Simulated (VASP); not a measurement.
Set up this calculation in VASP 6.6.1, as the native input.

```
Task                   : single point
Functional             : PBEsol
Potentials or basis    : VASP PAW PBE potentials, release 64 (Sn_d)
Cutoff                 : 520 eV
k mesh                 : 16 × 16 × 16
Occupations            : gaussian, width 0.15 eV
Spin                   : no spin polarisation
Dipole correction      : no
Further INCAR settings : ALGO = Fast; EDIFF = 1e-07; NBANDS = 21
```

The structure of Sn lies in POSCAR:

```
Sn
1.0
   -2.8960383485      2.8960383485      1.6232915187
    2.8960383485     -2.8960383485      1.6232915187
    2.8960383485      2.8960383485     -1.6232915187
Sn
2
Direct
    0.7500000000      0.2500000000      0.5000000000
    0.0000000000      0.0000000000      0.0000000000
```

This cell differs from its parent crystal: strain -0.015 along x and y, +0.015 along z.

These files were run (other wordings do the same):

INCAR

```
PREC = Accurate
ENCUT = 520
EDIFF = 1E-7
ISMEAR = 0
SIGMA = 0.15
LREAL = F
LASPH = T
NELM = 100
ALGO = Fast
ISIF = 2
LWAVE = F
LCHARG = T
GGA = PS
LELF = T
LVHAR = T
NBANDS = 21
```

KPOINTS

```
regular mesh
0
Gamma
  16 16 16
```

Potentials or basis: VASP PAW PBE potentials, release 64 (Sn_d).

Run with:

```bash
$ cat potpaw_PBE.64/Sn_d/POTCAR > POTCAR
$ mpirun -np 1 vasp_std > vasp.out
```

It gave:

The pressure is -0.6 GPa. The band gap on the k mesh is zero (bands 14 and 15 overlap by 4.55 eV).

Caveat: the cell differs from its parent crystal (strain -0.015 along x and y, +0.015 along z); the PAW data sets were made with another functional, which shifts forces and pressure a little; spin-orbit coupling is left out, which moves the levels of the heavy elements.

It took 3.5 min on 1 thread of Intel(R) Xeon(R) 6975P-C (Granite Rapids), on a shared host, peak memory 0.43 GiB.
